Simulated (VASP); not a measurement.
# TiO2 in VASP: further runs, part 2 of 2

VASP 6.6.1.

### Step 4. Single point, HSE06 (uniaxial x strain -3.0%)

The input, POSCAR:

```
TiO2
1.0
    0.0000000000      2.3968272579      2.3968272579
    2.3249224402      0.0000000000      2.3968272579
    2.3249224402      2.3968272579      0.0000000000
Ti O
1 2
Direct
    0.0000000000      0.0000000000      0.0000000000
    0.2500000000      0.2500000000      0.2500000000
    0.7500000000      0.7500000000      0.7500000000
```

The input, INCAR.step1:

```
SYSTEM = TiO2
  PREC = Accurate
  ENCUT = 520
  EDIFF = 1E-5
  ISMEAR = 0
  SIGMA = 0.01
  LREAL = .FALSE.
  LASPH = .TRUE.
  NELM = 60
  ALGO = Normal
  ISIF = 2
  LWAVE = .TRUE.
  LCHARG = .FALSE.
  GGA = PE
  NBANDS = 19
  KPAR = 2
```

The input, INCAR.step2:

```
SYSTEM = TiO2
  PREC = Accurate
  ENCUT = 520
  EDIFF = 1E-6
  ISMEAR = 0
  SIGMA = 0.01
  LREAL = .FALSE.
  LASPH = .TRUE.
  NELM = 60
  ALGO = Normal
  ISIF = 2
  LWAVE = .FALSE.
  LCHARG = .FALSE.
  GGA = PE
  LHFCALC = .TRUE.
  HFSCREEN = 0.2079
  PRECFOCK = Normal
  ISTART = 1
  NBANDS = 19
  KPAR = 2
```

The input, KPOINTS:

```
regular mesh
0
G
  6 6 6
  0 0 0
```

Potentials or basis: VASP PAW PBE potentials, release 64 (Ti_sv, O).

Started as:

```
$ cat potpaw_PBE.64/Ti_sv/POTCAR potpaw_PBE.64/O/POTCAR > POTCAR
$ cp INCAR.step1 INCAR
$ mpirun -np 2 vasp_std > vasp.out
$ cp INCAR.step2 INCAR
$ mpirun -np 2 vasp_std > vasp.out
```

OUTCAR:

```text
SYSTEM = TiO2
   PREC = Accurate
   ENCUT = 520
   EDIFF = 1E-6
   ISMEAR = 0
   LREAL = .FALSE.
   LASPH = .TRUE.
   NELM = 60
   ISIF = 2
   GGA = PE
   LHFCALC = .TRUE.
   HFSCREEN = 0.2079
   PRECFOCK = Normal
   ISTART = 1

 ion  position               nearest neighbor table
   1  0.000  0.000  0.000-   3 2.06   3 2.06   3 2.06   2 2.06   3 2.06   2 2.06   2 2.06   2 2.06

   2  0.250  0.250  0.250-   1 2.06   1 2.06   1 2.06   1 2.06
   3  0.750  0.750  0.750-   1 2.06   1 2.06   1 2.06   1 2.06

  LATTYP: Found a body centered tetragonal cell.
 ALAT       =     3.3896256148
 C/A-ratio  =     1.3717871555

  Lattice vectors:

 A1 = (  -2.3249224402,   0.0000000000,  -2.3968272579)
 A2 = (  -2.3249224402,   0.0000000000,   2.3968272579)
 A3 = (   2.3249224402,   2.3968272579,   0.0000000000)

Analysis of symmetry for initial positions (statically):
=====================================================================
 Subroutine PRICEL returns:
 Original cell was already a primitive cell.

 Routine SETGRP: Setting up the symmetry group for a
 body centered tetragonal supercell.

 Subroutine GETGRP returns: Found 16 space group operations
 (whereof 16 operations were pure point group operations)
 out of a pool of 16 trial point group operations.

The static configuration has the point symmetry D_4h.

Analysis of symmetry for dynamics (positions and initial velocities):
=====================================================================
 Subroutine PRICEL returns:
 Original cell was already a primitive cell.

 Routine SETGRP: Setting up the symmetry group for a
 body centered tetragonal supercell.

 Subroutine GETGRP returns: Found 16 space group operations
 (whereof 16 operations were pure point group operations)
 out of a pool of 16 trial point group operations.

The dynamic configuration has the point symmetry D_4h.

 Subroutine INISYM returns: Found 16 space group operations
 (whereof 16 operations are pure point group operations),
 and found     1 'primitive' translations

----------------------------------------------------------------------------------------

                                     Primitive cell

  volume of cell :      26.7123

  direct lattice vectors                    reciprocal lattice vectors
     0.000000000  2.396827258  2.396827258    -0.215060938  0.208609110  0.208609110
     2.324922440  0.000000000  2.396827258     0.215060938 -0.208609110  0.208609110
     2.324922440  2.396827258  0.000000000     0.215060938  0.208609110 -0.208609110

  length of vectors
     3.389625615  3.339168348  3.339168348     0.365084549  0.365084549  0.365084549

  position of ions in fractional coordinates (direct lattice)
     0.000000000  0.000000000  0.000000000
     0.250000000  0.250000000  0.250000000
     0.750000000  0.750000000  0.750000000

  ion indices of the primitive-cell ions
   primitive index   ion index
                 1           1
                 2           2
                 3           3

----------------------------------------------------------------------------------------
[... 32 lines left out ...]
  0.333333  0.166667  0.000000     16.000000
[... 16 lines left out ...]
 -0.333333  0.500000  0.166667      4.000000
  0.333333 -0.333333  0.166667      8.000000
 [... further k-points ...]
   k-points           NKPTS =     30   k-points in BZ     NKDIM =    216   number of bands    NBANDS=     19
   number of dos      NEDOS =    301   number of ions     NIONS =      3
   total plane-waves  NPLWV =  21952
   dimension x,y,z NGX =    28 NGY =   28 NGZ =   28
   dimension x,y,z NGXF=    56 NGYF=   56 NGZF=   56
   ions per type =               1   2
   NGX,Y,Z   is equivalent  to a cutoff of  13.73, 13.94, 13.94 a.u.
   NGXF,Y,Z  is equivalent  to a cutoff of  27.47, 27.88, 27.88 a.u.
 SYSTEM =  TiO2
   PREC   = accura    normal or accurate (medium, high low for compatibility)
   ISTART =      1    job   : 0-new  1-cont  2-samecut
   ICHARG =      0    charge: 1-file 2-atom 10-const
   ISPIN  =      1    spin polarized calculation?
   LNONCOLLINEAR =      F non collinear calculations
   LSORBIT =      F    spin-orbit coupling
   LASPH  =      T    aspherical Exc in radial PAW
   ENCUT  =  520.0 eV  38.22 Ry    6.18 a.u.   6.30  6.21  6.21*2*pi/ulx,y,z
   NELM   =     60;   NELMIN=  2; NELMDL=  0     # of ELM steps
   EDIFF  = 0.1E-05   stopping-criterion for ELM
   LREAL  =      F    real-space projection
   EDIFFG = 0.1E-04   stopping-criterion for IOM
   NSW    =      0    number of steps for IOM
   IBRION =     -1    ionic relax: 0-MD 1-quasi-New 2-CG
   NFREE  =      0    steps in history (QN), initial steepest desc. (CG)
   ISIF   =      2    stress and relaxation
   ISYM   =      3    0-nonsym 1-usesym 2-fastsym
   POTIM  = 0.5000    time-step for ionic-motion
   TEBEG  =    0.0;   TEEND  =   0.0 temperature during run
   PSTRESS=    0.0 pullay stress
   NELECT =      24.0000    total number of electrons
   NUPDOWN=      -1.0000    fix difference up-down
   EMIN   =  10.00;   EMAX   =-10.00  energy-range for DOS
   EFERMI =   0.00;   METHOD = LEGACY
   ISMEAR =     0;   SIGMA  =   0.01  broadening in eV -4-tet -1-fermi 0-gaus
   EFERMI_NEDOS =   21; number of points for ismear=-14 and -15
   IALGO  =     38    algorithm
   IMIX   =      1    mixing-type and parameters
     AMIX     =   0.40;   BMIX     =  1.00
     AMIX_MAG =   1.60;   BMIX_MAG =  1.00
  volume/ion in A,a.u.               =       8.90        60.09
  Fermi-wavevector in a.u.,A,eV,Ry     =   1.579700  2.985200 33.952684  2.495452
  Thomas-Fermi vector in A             =   2.680040
   LORBIT       =      0    0 simple, 1 ext, 2 COOP (PROOUT), +10 PAW based schemes
   GGA     = PE    functional components
   LHFCALC =     T    Hartree Fock is set to
   PRECFOCK=normal    Normal, Fast or Accurate (Low or Medium for compatibility)
   ENCUT4O =  -1.0   cutoff for four orbital integrals eV
   NKREDX  =     1    reduce k-point grid by
   NKREDY  =     1    reduce k-point grid by
   NKREDZ  =     1    reduce k-point grid by
   AEXX    =    0.2500 exact exchange contribution
   HFSCREEN=    0.2079 screening length (either q_TF or 0.3 A-1)
   HFSCREENC=   0.2079 screening length for correlation (either q_TF or 0.3 A-1)
   ENCUTFOCK=  -1.0 apply spherical cutoff to Coloumb kernel
   IVDW    =     0    specifies the selected vdW correction
   LEPSILON=     F    determine dielectric tensor
   LRPA    =     F    only Hartree local field effects (RPA)
 non-spin polarized calculation
 Gauss-broadening in eV      SIGMA  =   0.01
  energy-cutoff  :      520.00
  volume of cell :       26.71
 maximum number of plane-waves:       740
 NGX is ok and might be reduce to    28

 number of electron      23.9999997 magnetization

 Free energy of the ion-electron system (eV)
  ---------------------------------------------------
  ext. energy  EPLUGINS =         0.00000000
  ---------------------------------------------------
  free energy    TOTEN  =       -32.22187256 eV

  energy without entropy =      -32.22187256  energy(sigma->0) =      -32.22187256

 E-fermi :   7.4529     XC(G=0): -10.1558

 val. band max:        7.2719412694   @ k =   0.0000   0.5000   0.5000
 cond. band min:       9.5581761983   @ k =   0.0000   0.0000   0.0000
 fundamental gap:      2.2862349288
 Fermi energy:         7.4528982815

 k-point     1 :       0.0000    0.0000    0.0000
  band No.  band energies     occupation
      1     -55.1685      2.00000
      2     -29.5778      2.00000
      3     -29.5706      2.00000
      4     -29.5706      2.00000
      5     -14.8984      2.00000
      6     -10.5707      2.00000
[... 505 lines left out ...]
      6     -12.4466      2.00000
[... 11 lines left out ...]
     18      19.9992      0.00000
     19      24.7836      0.00000

 [... further k-points ...]

------------------------ aborting loop because EDIFF is reached ----------------------------------------

  FORCE on cell =-STRESS in cart. coord.  units (eV):
  Direction    XX          YY          ZZ          XY          YZ          ZX
  --------------------------------------------------------------------------------------
  -------------------------------------------------------------------------------------
  Total        3.1456318     -0.0560651     -0.0560651      0.0000000      0.0000000     -0.0000000
  in kB      188.6716009     -3.3627246     -3.3627246      0.0000000      0.0000000     -0.0000000
  external PRESSURE =      60.6487172 kB  Pullay stress =       0.0000000 kB

 VOLUME and BASIS-vectors are now :
 -----------------------------------------------------------------------------
  energy-cutoff  :      520.00
  volume of cell :       26.71
      direct lattice vectors                 reciprocal lattice vectors
     0.000000000  2.396827258  2.396827258    -0.215060938  0.208609110  0.208609110
     2.324922440  0.000000000  2.396827258     0.215060938 -0.208609110  0.208609110
     2.324922440  2.396827258  0.000000000     0.215060938  0.208609110 -0.208609110

 POSITION                                       TOTAL-FORCE (eV/Angst)
 -----------------------------------------------------------------------------------
      0.00000      0.00000      0.00000         0.000000      0.000000      0.000000
      1.16246      1.19841      1.19841        -0.000000     -0.000000     -0.000000
      3.48738      3.59524      3.59524         0.000000      0.000000      0.000000
 -----------------------------------------------------------------------------------
    total drift:                               -0.000000      0.000000     -0.000000

  FREE ENERGIE OF THE ION-ELECTRON SYSTEM (eV)
  ---------------------------------------------------
  free  energy   TOTEN  =       -32.2218725648 eV

  energy  without entropy=      -32.2218725648  energy(sigma->0) =      -32.22187256
```

Wall time 31 min (2 MPI ranks of Intel Xeon 6975P-C (Granite Rapids), shared host); peak memory 0.26 GiB.

What came out:

| Item | Value |
| --- | --- |
| Free energy | -32.2219 eV |
| Pressure | 6.1 GPa |
| Band gap on the k mesh | 2.29 eV (least direct gap 3.19 eV) |

Caveat: the cell differs from its parent crystal (uniaxial x strain -3.0%); the stress differs along the axes, from -0 to 19 GPa; the structure was generated, so it needn't be the stable form of TiO2; the PAW data sets were made with another functional, which shifts forces and pressure a little.

### Step 5. Summary

```csv
cell,gap on the mesh (eV),pressure (GPa)
"a = 3.390 Å, angles 60.0°, 3 atoms",2.60,-2.9
"a = 3.424 Å, angles 60.0°, 3 atoms",2.56,-10.6
"a = 3.390, b = 3.339, c = 3.339 Å, angles 61.0, 59.5, 59.5°, 3 atoms",2.29,6.1
```

Alike in all rows: task single point; level HSE06; potentials or basis VASP PAW PBE potentials, release 64 (Ti_sv, O); no spin polarisation; k mesh 6 × 6 × 6; cutoff (eV) 520; smearing gaussian 0.01 eV.

Caveats: the structure was generated, so it needn't be the stable form of TiO2; the PAW data sets were made with another functional, which shifts forces and pressure a little; the cell stands under tension (at least some runs); the stress differs along the axes, from -0 to 19 GPa (at least some runs).

Absolute energies hang on the potentials; compare differences alone.
